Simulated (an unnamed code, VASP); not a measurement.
MgZnTe2: VASP beside the unnamed code

```
Mg Zn Te
1.0
     0.00000    4.47575    0.00000
     0.00000    0.00000    6.38580
     8.95150    0.00000    0.00000
Mg Zn Te
2 2 4
Direct
  0.50000 0.50000 0.25000
  0.50000 0.50000 0.75000
  0.00000 0.00000 0.00000
  0.00000 0.00000 0.50000
  0.00000 0.76401 0.25000
  0.00000 0.76401 0.75000
  0.50000 0.23599 0.00000
  0.50000 0.23599 0.50000
```

Alike in both runs: task single point; functional PBE; k mesh 4 × 2 × 2; occupations gaussian, width 0.1 eV; no spin polarisation.

```csv
,VASP,unnamed code
version,VASP 6.6.1,unnamed code
potentials or method,"VASP PAW PBE potentials, release 64 (Mg, Zn, Te), cutoff 600 eV","scalar-relativistic, plane waves, PAW"
valence electrons in the cell,52,108
```

The unnamed code gave:

| Property | Result |
| --- | --- |
| gap on the k mesh at the Fermi level (eV) | 1.48 |
| least direct gap on the mesh (eV) | 1.48 |
| pressure (GPa) | 0.0 |
| traceless stress, the component that is largest in VASP (GPa) | -0.16 |
| rms of the force components (eV/Å) | 0.001 |

What did VASP give for the same quantities?

gap on the k mesh at the Fermi level (eV): 1.47; least direct gap on the mesh (eV): 1.47; pressure (GPa): 0.1; traceless stress, the component that is largest in VASP (GPa): -0.16; rms of the force components (eV/Å): 0.004.

Atom by atom the forces differ by 0.004 eV/Å (rms over components). VASP's potentials hold 52 valence electrons a cell and the unnamed code's 108, so a difference there can come from the potentials and not from the codes.

The k mesh is coarse, so the values compare programs but aren't converged. Neither program's run includes spin-orbit coupling.

How long it took:

- unnamed code: 4.9 s of wall time on 1 thread of an AMD EPYC 9R45 (Zen 5), started by `dft run input.yaml --threads 1 --pin off --max-ram 2560MiB --backend cpu --events-out ev --progress --plain --runs-dir out`.

Each run was timed once on a host shared with other jobs, which can slow it. A run may also have computed things that aren't shown. The unnamed code was a development build.
